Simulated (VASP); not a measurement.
# YVSe2O (C2/m) in VASP: single point with PBEsol

Aim: the single point of YVSe2O with PBEsol.

Program: VASP 6.6.1. These are calculated values, not measurements. Logs are shortened: lines on timing, memory, paths and dates and some standing lists are left out, and cuts for length are marked.

### Step 1. The cell of the first run

It takes space group C2/m (No. 12, monoclinic). The conventional cell has a = 11.699 Å, b = 3.881 Å, c = 8.427 Å, α = 90.00°, β = 90.19°, γ = 90.00°. Y (site symmetry m) has 3 O at 2.40 to 2.50 Å and 6 Se at 3.15 to 3.25 Å within 3.3 Å. Se (site symmetry m) has 3 V at 2.59 to 2.63 Å and 4 O at 3.21 to 3.35 Å and 3 Y at 3.24 to 3.25 Å within 3.4 Å. Se (site symmetry m) has 2 V at 2.56 Å and 3 Y at 3.15 to 3.21 Å and 7 Se at 3.26 to 3.68 Å and 1 O at 3.44 Å within 3.7 Å. Within 2.7 Å of V (site symmetry 2/m) lie 2 O at 1.97 Å and 4 Se at 2.63 Å. V (site symmetry 2/m) has 6 Se at 2.56 to 2.59 Å within 3.4 Å. O (site symmetry m) has 1 V at 1.97 Å and 3 Y at 2.40 to 2.50 Å within 2.6 Å.

### Step 2. Single point, PBEsol

Contents of INCAR:

```
SYSTEM = YVSe2O
PREC = Accurate ; ENCUT = 520
EDIFF = 1E-6 ; ISMEAR = -1
SIGMA = 0.1 ; LREAL = .FALSE.
LASPH = .TRUE. ; NELM = 60
ALGO = Normal ; ISIF = 2
LWAVE = .FALSE. ; LCHARG = .TRUE.
GGA = PS ; LELF = .TRUE.
LVHAR = .TRUE. ; NBANDS = 53
```

Contents of KPOINTS:

```
regular mesh
0
G
  5 5 2
  0 0 0
```

Contents of POSCAR:

```
YVSe2O
1.0
    0.0000000000      3.8814660000      0.0000000000
    5.8495690000     -1.9407330000      0.0000000000
    0.0281990000      0.0000000000     -8.4270580000
Y Se V O
2 4 2 2
Direct
    0.2303200000      0.4606400000      0.8020700000
    0.7696800000      0.5393600000      0.1979300000
    0.9530700000      0.9061400000      0.8005600000
    0.0469300000      0.0938600000      0.1994400000
    0.6406800000      0.2813600000      0.5351700000
    0.3593200000      0.7186400000      0.4648300000
    0.5000000000      0.0000000000      0.0000000000
    0.0000000000      0.0000000000      0.5000000000
    0.6629000000      0.3258000000      0.9418000000
    0.3371000000      0.6742000000      0.0582000000
```

Potentials or basis: VASP PAW PBE potentials, release 64 (Y_sv, Se, V_sv, O).

Launch:

```sh
$ cat potpaw_PBE.64/Y_sv/POTCAR potpaw_PBE.64/Se/POTCAR potpaw_PBE.64/V_sv/POTCAR potpaw_PBE.64/O/POTCAR > POTCAR
$ mpirun -np 1 vasp_std > vasp.out
```

OUTCAR:

```text
SYSTEM = YVSe2O
   PREC = Accurate
   ENCUT = 520
   EDIFF = 1E-6
   ISMEAR = -1
   LREAL = .FALSE.
   LASPH = .TRUE.
   NELM = 60
   ISIF = 2
   GGA = PS

 ion  position               nearest neighbor table
   1  0.230  0.461  0.802-   9 2.40   9 2.40  10 2.50   5 3.15   5 3.15   6 3.21   3 3.24   3 3.25
                             3 3.25   7 3.57   2 3.89   2 3.89
   2  0.770  0.539  0.198-  10 2.40  10 2.40   9 2.50   6 3.15   6 3.15   5 3.21   4 3.24   4 3.25
                             4 3.25   7 3.57   1 3.89   1 3.89
   3  0.953  0.906  0.801-   8 2.59   7 2.63   7 2.63   1 3.24   1 3.25   1 3.25
   4  0.047  0.094  0.199-   8 2.59   7 2.63   7 2.63   2 3.24   2 3.25   2 3.25
   5  0.641  0.281  0.535-   8 2.56   8 2.56   1 3.15   1 3.15   2 3.21
   6  0.359  0.719  0.465-   8 2.56   8 2.56   2 3.15   2 3.15   1 3.21
   7  0.500  0.000  0.000-   9 1.97  10 1.97   3 2.63   4 2.63   4 2.63   3 2.63   1 3.57   2 3.57

   8  0.000  0.000  0.500-   5 2.56   6 2.56   5 2.56   6 2.56   4 2.59   3 2.59
   9  0.663  0.326  0.942-   7 1.97   1 2.40   1 2.40   2 2.50
  10  0.337  0.674  0.058-   7 1.97   2 2.40   2 2.40   1 2.50

  LATTYP: Found a base centered monoclinic cell.
 ALAT       =    11.6991380000
 B/A-ratio  =     0.3317736743
 C/A-ratio  =     0.7203184696
 COS(beta)  =    -0.0033462262

  Lattice vectors:

 A1 = (  -5.8495690000,  -1.9407330000,   0.0000000000)
 A2 = (  -5.8495690000,   1.9407330000,   0.0000000000)
 A3 = (   0.0281990000,   0.0000000000,  -8.4270580000)

Analysis of symmetry for initial positions (statically):
=====================================================================
 Subroutine PRICEL returns:
 Original cell was already a primitive cell.

 Routine SETGRP: Setting up the symmetry group for a
 base centered monoclinic supercell.

 Subroutine GETGRP returns: Found  4 space group operations
 (whereof  4 operations were pure point group operations)
 out of a pool of  4 trial point group operations.

The static configuration has the point symmetry C_2h.

Analysis of symmetry for dynamics (positions and initial velocities):
=====================================================================
 Subroutine PRICEL returns:
 Original cell was already a primitive cell.

 Routine SETGRP: Setting up the symmetry group for a
 base centered monoclinic supercell.

 Subroutine GETGRP returns: Found  4 space group operations
 (whereof  4 operations were pure point group operations)
 out of a pool of  4 trial point group operations.
[... 117 lines left out ...]
   ISYM   =      2    0-nonsym 1-usesym 2-fastsym
   POTIM  = 0.5000    time-step for ionic-motion
   TEBEG  =    0.0;   TEEND  =   0.0 temperature during run
   PSTRESS=    0.0 pullay stress
   NELECT =      84.0000    total number of electrons
   NUPDOWN=      -1.0000    fix difference up-down
   EMIN   =  10.00;   EMAX   =-10.00  energy-range for DOS
   EFERMI =   0.00;   METHOD = LEGACY
   ISMEAR =    -1;   SIGMA  =   0.10  broadening in eV -4-tet -1-fermi 0-gaus
   EFERMI_NEDOS =   21; number of points for ismear=-14 and -15
   IALGO  =     38    algorithm
   IMIX   =      4    mixing-type and parameters
     AMIX     =   0.40;   BMIX     =  1.00
     AMIX_MAG =   1.60;   BMIX_MAG =  1.00
  volume/ion in A,a.u.               =      19.13       129.12
  Fermi-wavevector in a.u.,A,eV,Ry     =   1.244236  2.351265 21.063490  1.548123
  Thomas-Fermi vector in A             =   2.378511
   LORBIT       =      0    0 simple, 1 ext, 2 COOP (PROOUT), +10 PAW based schemes
   GGA     = PS    functional components
   LHFCALC =     F    Hartree Fock is set to
   AEXX    =    0.0000 exact exchange contribution
   IVDW    =     0    specifies the selected vdW correction
   LEPSILON=     F    determine dielectric tensor
   LRPA    =     F    only Hartree local field effects (RPA)
 non-spin polarized calculation
  energy-cutoff  :      520.00
  volume of cell :      191.34
 maximum number of plane-waves:      5195
 NGX is ok and might be reduce to    30
   NGX = 15   NGY = 23   NGZ = 31

 number of electron      84.0000034 magnetization

 Free energy of the ion-electron system (eV)
  ---------------------------------------------------
  ext. energy  EPLUGINS =         0.00000000
  ---------------------------------------------------
  free energy    TOTEN  =       -75.77650656 eV

  energy without entropy =      -75.32282800  energy(sigma->0) =      -75.54966728

 E-fermi :   5.3916     XC(G=0): -10.5562

 val. band max:        5.3913937627   @ k =   0.4000  -0.0000   0.5000
 cond. band min:       5.4018036200   @ k =   0.4000   0.2000   0.5000
 fundamental gap:      0.0104098572
 Fermi energy:         5.3915923666

 k-point     1 :       0.0000    0.0000    0.0000
  band No.  band energies     occupation
      1     -59.5995      2.00000
      2     -59.1264      2.00000
      3     -38.3758      2.00000
      4     -38.3661      2.00000
      5     -33.8967      2.00000
      6     -33.3890      2.00000
[... 997 lines left out ...]
     52       7.7180      0.00000
     53       8.0004      0.00000

------------------------ aborting loop because EDIFF is reached ----------------------------------------

  FORCE on cell =-STRESS in cart. coord.  units (eV):
  Direction    XX          YY          ZZ          XY          YZ          ZX
  --------------------------------------------------------------------------------------
  -------------------------------------------------------------------------------------
  Total      -12.2051915    -15.1221614    -13.7605478      0.0000000      0.0000000      1.1474076
  in kB     -102.2020347   -126.6277281   -115.2260480      0.0000000      0.0000000      9.6079925
  external PRESSURE =    -114.6852703 kB  Pullay stress =       0.0000000 kB

 VOLUME and BASIS-vectors are now :
 -----------------------------------------------------------------------------
  energy-cutoff  :      520.00
  volume of cell :      191.34
      direct lattice vectors                 reciprocal lattice vectors
     0.000000000  3.881466000  0.000000000     0.085476383  0.257634615  0.000286025
     5.849569000 -1.940733000  0.000000000     0.170952766  0.000000000  0.000572050
     0.028199000  0.000000000 -8.427058000     0.000000000  0.000000000 -0.118665375

 POSITION                                       TOTAL-FORCE (eV/Angst)
 -----------------------------------------------------------------------------------
      2.71716      0.00000     -6.75909        -0.145284      0.000000     -0.797095
      3.16060      1.94073     -1.66797         0.145284      0.000000      0.797095
      5.32310      1.94073     -6.74637        -0.028811     -0.000000      0.260354
      0.55466      0.00000     -1.68069         0.028811      0.000000     -0.260354
      1.66093      1.94073     -4.50991         0.185713      0.000000     -0.056140
      4.21684     -0.00000     -3.91715        -0.185713     -0.000000      0.056140
      0.00000      1.94073      0.00000        -0.000000     -0.000000      0.000000
      0.01410      0.00000     -4.21353        -0.000000     -0.000000      0.000000
      1.93235      1.94073     -7.93660         0.249676      0.000000      0.218874
      3.94542      0.00000     -0.49045        -0.249676     -0.000000     -0.218874
 -----------------------------------------------------------------------------------
    total drift:                                0.000000      0.000000     -0.000000

  FREE ENERGIE OF THE ION-ELECTRON SYSTEM (eV)
  ---------------------------------------------------
  free  energy   TOTEN  =       -75.7765065608 eV

  energy  without entropy=      -75.3228280023  energy(sigma->0) =      -75.54966728
```

OSZICAR:

```text
N       E                     dE             d eps       ncg     rms          rms(c)
DAV:   1     0.801343024111E+03    0.80134E+03   -0.43504E+04  1980   0.153E+03
DAV:   2    -0.125345243729E+01   -0.80260E+03   -0.77700E+03  2073   0.422E+02
DAV:   3    -0.846080852839E+02   -0.83355E+02   -0.82082E+02  2766   0.119E+02
[... 12 lines left out ...]
DAV:  16    -0.757769133921E+02    0.47461E-04   -0.17947E-03  2472   0.168E-01    0.385E-01
DAV:  17    -0.757765833477E+02    0.33004E-03   -0.97822E-04  2576   0.881E-02    0.160E-01
DAV:  18    -0.757765137131E+02    0.69635E-04   -0.64437E-04  2656   0.454E-02    0.446E-02
DAV:  19    -0.757765069310E+02    0.67821E-05   -0.36663E-05  2488   0.185E-02    0.525E-03
DAV:  20    -0.757765065608E+02    0.37018E-06   -0.11022E-06  1416   0.506E-03
   1 F= -.75776507E+02 E0= -.75549667E+02  d E =-.453679E+00
```

It took 4.3 min on 1 thread of Intel Xeon Platinum 8488C (Sapphire Rapids), shared host; peak memory 0.4 GiB.

What came out:

```yaml
Free_energy: -75.7765 eV
Pressure: -11.5 GPa
Largest_force: 0.810 eV/Å
Band_gap_on_the_k_mesh: zero (bands 42 and 43 overlap by 0.39 eV)
```

Forces on the atoms (eV/Å):
```
Y   -0.145  0.000 -0.797
Y    0.145  0.000  0.797
Se  -0.029  0.000  0.260
Se   0.029  0.000 -0.260
Se   0.186  0.000 -0.056
Se  -0.186  0.000  0.056
V    0.000  0.000  0.000
V    0.000  0.000  0.000
O    0.250  0.000  0.219
O   -0.250  0.000 -0.219
```

Caveat: the k points lie up to 0.37 Å⁻¹ apart; the PAW data sets were made with another functional, which shifts forces and pressure a little; the run has no spin polarisation; semilocal functionals often make such compounds metallic where correlation or magnetic order opens a gap, which also shifts bond lengths.
